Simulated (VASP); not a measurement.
# CdPtC6N6 (Fm-3m) in VASP: single point with PBE

Aim: the single point of CdPtC6N6 with PBE.

Program: VASP 6.6.1. These are calculated values, not measurements. Logs are shortened: lines on timing, memory, paths and dates and some standing lists are left out, and cuts for length are marked.

### 1 The cell of the first run

It takes space group Fm-3m (No. 225, cubic). The conventional cell has a = 10.946 Å, b = 10.946 Å, c = 10.946 Å, α = 90.00°, β = 90.00°, γ = 90.00°. Cd (site symmetry m-3m) has 6 N at 2.31 Å within 3.1 Å. Within 2.7 Å of Pt (site symmetry m-3m) lie 6 C at 2.01 Å. Within 1.6 Å of C (site symmetry 4mm) lie 1 N at 1.16 Å. Within 1.6 Å of N (site symmetry 4mm) lie 1 C at 1.16 Å.

### 2 Single point, PBE

INCAR reads:

```
SYSTEM = CdPtC6N6
PREC     = Accurate       ! precision mode
ENCUT    = 520            ! plane-wave cutoff, eV
EDIFF    = 1E-6           ! SCF threshold, eV
ISMEAR   = -1             ! smearing method
SIGMA    = 0.05           ! smearing width, eV
LREAL    = .False.        ! projectors in reciprocal space
LASPH    = .True.         ! aspherical terms in the spheres
NELM     = 80             ! most SCF steps
ALGO     = Normal         ! electronic algorithm
ISIF     = 2              ! what is computed and relaxed
LWAVE    = .False.        ! write WAVECAR
LCHARG   = .True.         ! write CHGCAR
GGA      = PE             ! functional
LELF     = .True.         ! ELF
LVHAR    = .True.       
NBANDS   = 51             ! bands
```

KPOINTS reads:

```
Automatic mesh
0
Gamma
  5 5 5
  0 0 0
```

POSCAR reads:

```
CdPtC6N6
1.0
    0.0000000000      5.4730500000      5.4730500000
    5.4730500000      0.0000000000      5.4730500000
    5.4730500000      5.4730500000      0.0000000000
Cd Pt C N
1 1 6 6
Direct
    0.5000000000      0.5000000000      0.5000000000
    0.0000000000      0.0000000000      0.0000000000
    0.8167187910      0.1832812090      0.8167187910
    0.8167187910      0.1832812090      0.1832812090
    0.1832812090      0.8167187910      0.1832812090
    0.1832812090      0.8167187910      0.8167187910
    0.8167187910      0.8167187910      0.1832812090
    0.1832812090      0.1832812090      0.8167187910
    0.7109900483      0.2890099517      0.7109900483
    0.7109900483      0.2890099517      0.2890099517
    0.2890099517      0.7109900483      0.2890099517
    0.2890099517      0.7109900483      0.7109900483
    0.7109900483      0.7109900483      0.2890099517
    0.2890099517      0.2890099517      0.7109900483
```

Potentials or basis: VASP PAW PBE potentials, release 64 (Cd, Pt, C, N).

On the command line:

```bash
> cat potpaw_PBE.64/Cd/POTCAR potpaw_PBE.64/Pt/POTCAR potpaw_PBE.64/C/POTCAR potpaw_PBE.64/N/POTCAR > POTCAR
> mpirun -np 1 vasp_std > vasp.out
```

OUTCAR:

```text
SYSTEM = CdPtC6N6
   PREC = Accurate
   ENCUT = 520
   EDIFF = 1E-6
   ISMEAR = -1
   LREAL = .False.
   LASPH = .True.
   NELM = 80
   ISIF = 2
   GGA = PE

 ion  position               nearest neighbor table
   1  0.500  0.500  0.500-   9 2.31  10 2.31  11 2.31  12 2.31  13 2.31  14 2.31
   2  0.000  0.000  0.000-   3 2.01   4 2.01   5 2.01   6 2.01   7 2.01   8 2.01
   3  0.817  0.183  0.817-   9 1.16   2 2.01
   4  0.817  0.183  0.183-  10 1.16   2 2.01
   5  0.183  0.817  0.183-  11 1.16   2 2.01
   6  0.183  0.817  0.817-  12 1.16   2 2.01
   7  0.817  0.817  0.183-  13 1.16   2 2.01
   8  0.183  0.183  0.817-  14 1.16   2 2.01
   9  0.711  0.289  0.711-   3 1.16   1 2.31
  10  0.711  0.289  0.289-   4 1.16   1 2.31
  11  0.289  0.711  0.289-   5 1.16   1 2.31
  12  0.289  0.711  0.711-   6 1.16   1 2.31
  13  0.711  0.711  0.289-   7 1.16   1 2.31
  14  0.289  0.289  0.711-   8 1.16   1 2.31

  LATTYP: Found a face centered cubic cell.
 ALAT       =    10.9461000000

  Lattice vectors:

 A1 = (   0.0000000000,   5.4730500000,   5.4730500000)
 A2 = (   5.4730500000,   0.0000000000,   5.4730500000)
 A3 = (   5.4730500000,   5.4730500000,   0.0000000000)

Analysis of symmetry for initial positions (statically):
=====================================================================
 Subroutine PRICEL returns:
 Original cell was already a primitive cell.

 Routine SETGRP: Setting up the symmetry group for a
 face centered cubic supercell.

 Subroutine GETGRP returns: Found 48 space group operations
 (whereof 48 operations were pure point group operations)
 out of a pool of 48 trial point group operations.

The static configuration has the point symmetry O_h .

Analysis of symmetry for dynamics (positions and initial velocities):
=====================================================================
 Subroutine PRICEL returns:
 Original cell was already a primitive cell.

 Routine SETGRP: Setting up the symmetry group for a
 face centered cubic supercell.

 Subroutine GETGRP returns: Found 48 space group operations
 (whereof 48 operations were pure point group operations)
 out of a pool of 48 trial point group operations.

The dynamic configuration has the point symmetry O_h .

 Subroutine INISYM returns: Found 48 space group operations
 (whereof 48 operations are pure point group operations),
 and found     1 'primitive' translations

----------------------------------------------------------------------------------------

                                     Primitive cell

  volume of cell :     327.8825

  direct lattice vectors                    reciprocal lattice vectors
     0.000000000  5.473050000  5.473050000    -0.091356739  0.091356739  0.091356739
     5.473050000  0.000000000  5.473050000     0.091356739 -0.091356739  0.091356739
     5.473050000  5.473050000  0.000000000     0.091356739  0.091356739 -0.091356739

  length of vectors
     7.740061538  7.740061538  7.740061538     0.158234513  0.158234513  0.158234513

  position of ions in fractional coordinates (direct lattice)
     0.500000000  0.500000000  0.500000000
     0.000000000  0.000000000  0.000000000
     0.816718791  0.183281209  0.816718791
     0.816718791  0.183281209  0.183281209
     0.183281209  0.816718791  0.183281209
     0.183281209  0.816718791  0.816718791
     0.816718791  0.816718791  0.183281209
     0.183281209  0.183281209  0.816718791
     0.710990048  0.289009952  0.710990048
     0.710990048  0.289009952  0.289009952
     0.289009952  0.710990048  0.289009952
     0.289009952  0.710990048  0.710990048
     0.710990048  0.710990048  0.289009952
     0.289009952  0.289009952  0.710990048

  ion indices of the primitive-cell ions
   primitive index   ion index
                 1           1
                 2           2
                 3           3
                 4           4
                 5           5
                 6           6
                 7           7
                 8           8
                 9           9
                10          10
                11          11
                12          12
                13          13
                14          14

----------------------------------------------------------------------------------------

 KPOINTS: Automatic mesh

Automatic generation of k-mesh.
 Grid dimensions read from file:
 generate k-points for:    5    5    5

 Generating k-lattice:

  Cartesian coordinates                     Fractional coordinates (reciprocal lattice)
    -0.018271348  0.018271348  0.018271348     0.200000000  0.000000000  0.000000000
     0.018271348 -0.018271348  0.018271348     0.000000000  0.200000000  0.000000000
     0.018271348  0.018271348 -0.018271348     0.000000000  0.000000000  0.200000000

  Length of vectors
     0.031646903  0.031646903  0.031646903

  Shift w.r.t. Gamma in fractional coordinates (k-lattice)
     0.000000000  0.000000000  0.000000000

 Subroutine IBZKPT returns following result:
 ===========================================

 Found     10 irreducible k-points:

 Following reciprocal coordinates:
            Coordinates               Weight
  0.000000  0.000000  0.000000      1.000000
  0.200000  0.000000  0.000000      8.000000
  0.400000  0.000000  0.000000      8.000000
  0.200000  0.200000  0.000000      6.000000
  0.400000  0.200000  0.000000     24.000000
 -0.400000  0.200000  0.000000     24.000000
 -0.200000  0.200000  0.000000     12.000000
  0.400000  0.400000  0.000000      6.000000
 -0.400000  0.400000  0.000000     12.000000
 -0.400000  0.400000  0.200000     24.000000
   k-points           NKPTS =     10   k-points in BZ     NKDIM =     10   number of bands    NBANDS=     51
   number of dos      NEDOS =    301   number of ions     NIONS =     14
   total plane-waves  NPLWV = 216000
   dimension x,y,z NGX =    60 NGY =   60 NGZ =   60
   dimension x,y,z NGXF=   120 NGYF=  120 NGZF=  120
   ions per type =               1   1   6   6
   NGX,Y,Z   is equivalent  to a cutoff of  12.89, 12.89, 12.89 a.u.
   NGXF,Y,Z  is equivalent  to a cutoff of  25.77, 25.77, 25.77 a.u.
 SYSTEM =  CdPtC6N6
   PREC   = accura    normal or accurate (medium, high low for compatibility)
   ISTART =      0    job   : 0-new  1-cont  2-samecut
   ICHARG =      2    charge: 1-file 2-atom 10-const
   ISPIN  =      1    spin polarized calculation?
   LNONCOLLINEAR =      F non collinear calculations
   LSORBIT =      F    spin-orbit coupling
   LASPH  =      T    aspherical Exc in radial PAW
   ENCUT  =  520.0 eV  38.22 Ry    6.18 a.u.  14.39 14.39 14.39*2*pi/ulx,y,z
   NELM   =     80;   NELMIN=  2; NELMDL= -5     # of ELM steps
   EDIFF  = 0.1E-05   stopping-criterion for ELM
   LREAL  =      F    real-space projection
   EDIFFG = 0.1E-04   stopping-criterion for IOM
   NSW    =      0    number of steps for IOM
   IBRION =     -1    ionic relax: 0-MD 1-quasi-New 2-CG
   NFREE  =      0    steps in history (QN), initial steepest desc. (CG)
   ISIF   =      2    stress and relaxation
   ISYM   =      2    0-nonsym 1-usesym 2-fastsym
   POTIM  = 0.5000    time-step for ionic-motion
   TEBEG  =    0.0;   TEEND  =   0.0 temperature during run
   PSTRESS=    0.0 pullay stress
   NELECT =      76.0000    total number of electrons
   NUPDOWN=      -1.0000    fix difference up-down
   EMIN   =  10.00;   EMAX   =-10.00  energy-range for DOS
   EFERMI =   0.00;   METHOD = LEGACY
   ISMEAR =    -1;   SIGMA  =   0.05  broadening in eV -4-tet -1-fermi 0-gaus
   EFERMI_NEDOS =   21; number of points for ismear=-14 and -15
   IALGO  =     38    algorithm
   IMIX   =      4    mixing-type and parameters
     AMIX     =   0.40;   BMIX     =  1.00
     AMIX_MAG =   1.60;   BMIX_MAG =  1.00
  volume/ion in A,a.u.               =      23.42       158.05
  Fermi-wavevector in a.u.,A,eV,Ry     =   1.005634  1.900373 13.759568  1.011300
  Thomas-Fermi vector in A             =   2.138326
   LORBIT       =      0    0 simple, 1 ext, 2 COOP (PROOUT), +10 PAW based schemes
   GGA     = PE    functional components
   LHFCALC =     F    Hartree Fock is set to
   AEXX    =    0.0000 exact exchange contribution
   IVDW    =     0    specifies the selected vdW correction
   LEPSILON=     F    determine dielectric tensor
   LRPA    =     F    only Hartree local field effects (RPA)
 non-spin polarized calculation
  energy-cutoff  :      520.00
  volume of cell :      327.88
 maximum number of plane-waves:      8864
 NGX is ok and might be reduce to    60
   NGX = 29   NGY = 29   NGZ = 29

 number of electron      76.0000009 magnetization

 Free energy of the ion-electron system (eV)
  ---------------------------------------------------
  ext. energy  EPLUGINS =         0.00000000
  ---------------------------------------------------
  free energy    TOTEN  =      -107.46493779 eV

  energy without entropy =     -107.46493779  energy(sigma->0) =     -107.46493779

 E-fermi :  -2.9391     XC(G=0):  -6.4519

 val. band max:       -4.1272814428   @ k =  -0.4000   0.2000   0.0000
 cond. band min:       1.2083788294   @ k =   0.4000   0.4000   0.0000
 fundamental gap:      5.3356602722
 Fermi energy:        -2.9390908818

 k-point     1 :       0.0000    0.0000    0.0000
  band No.  band energies     occupation
      1     -19.4656      2.00000
      2     -19.3033      2.00000
      3     -19.3033      2.00000
      4     -19.3033      2.00000
      5     -19.2767      2.00000
      6     -19.2767      2.00000
[... 42 lines left out ...]
     49       3.2354      0.00000
     50       3.2354      0.00000
[... 475 lines left out ...]
     49       3.3523      0.00000
     50       3.9479      0.00000
 [bands above 50 left out]

------------------------ aborting loop because EDIFF is reached ----------------------------------------

  FORCE on cell =-STRESS in cart. coord.  units (eV):
  Direction    XX          YY          ZZ          XY          YZ          ZX
  --------------------------------------------------------------------------------------
  -------------------------------------------------------------------------------------
  Total        3.8604680      3.8604680      3.8604680      0.0000000     -0.0000000     -0.0000000
  in kB       18.8639352     18.8639352     18.8639352      0.0000000     -0.0000000     -0.0000000
  external PRESSURE =      18.8639352 kB  Pullay stress =       0.0000000 kB

 VOLUME and BASIS-vectors are now :
 -----------------------------------------------------------------------------
  energy-cutoff  :      520.00
  volume of cell :      327.88
      direct lattice vectors                 reciprocal lattice vectors
     0.000000000  5.473050000  5.473050000    -0.091356739  0.091356739  0.091356739
     5.473050000  0.000000000  5.473050000     0.091356739 -0.091356739  0.091356739
     5.473050000  5.473050000  0.000000000     0.091356739  0.091356739 -0.091356739

 POSITION                                       TOTAL-FORCE (eV/Angst)
 -----------------------------------------------------------------------------------
      5.47305      5.47305      5.47305        -0.000000     -0.000000      0.000000
      0.00000      0.00000      0.00000        -0.000000     -0.000000      0.000000
      5.47305      8.93989      5.47305        -0.000000      0.483470      0.000000
      2.00621      5.47305      5.47305        -0.483470     -0.000000      0.000000
      5.47305      2.00621      5.47305        -0.000000     -0.483470      0.000000
      8.93989      5.47305      5.47305         0.483470     -0.000000      0.000000
      5.47305      5.47305      8.93989        -0.000000     -0.000000      0.483470
      5.47305      5.47305      2.00621        -0.000000     -0.000000     -0.483470
      5.47305      7.78257      5.47305        -0.000000     -0.409473      0.000000
      3.16353      5.47305      5.47305         0.409473     -0.000000      0.000000
      5.47305      3.16353      5.47305        -0.000000      0.409473      0.000000
      7.78257      5.47305      5.47305        -0.409473     -0.000000      0.000000
      5.47305      5.47305      7.78257        -0.000000     -0.000000     -0.409473
      5.47305      5.47305      3.16353        -0.000000     -0.000000      0.409473
 -----------------------------------------------------------------------------------
    total drift:                                0.000000     -0.000000      0.000000

  FREE ENERGIE OF THE ION-ELECTRON SYSTEM (eV)
  ---------------------------------------------------
  free  energy   TOTEN  =      -107.4649377882 eV

  energy  without entropy=     -107.4649377882  energy(sigma->0) =     -107.46493779
```

Wall time 5.9 min (1 thread of Intel Xeon Platinum 8488C (Sapphire Rapids), shared host); peak memory 0.58 GiB.

What came out:

```yaml
Free_energy: -107.4649 eV
Pressure: 1.9 GPa
Largest_force: 0.483 eV/Å
Band_gap_on_the_k_mesh: 5.34 eV (least direct gap 5.49 eV)
```

Forces on the atoms (eV/Å):
```
Cd   0.000  0.000  0.000
Pt   0.000  0.000  0.000
C    0.000  0.483  0.000
C   -0.483  0.000  0.000
C    0.000 -0.483  0.000
C    0.483  0.000  0.000
C    0.000  0.000  0.483
C    0.000  0.000 -0.483
N    0.000 -0.409  0.000
N    0.409  0.000  0.000
N    0.000  0.409  0.000
N   -0.409  0.000  0.000
N    0.000  0.000 -0.409
N    0.000  0.000  0.409
```

Caveat: spin-orbit coupling is left out, which moves the levels of the heavy elements; an odd mesh through Γ misses points on the zone boundary, where band edges can lie.
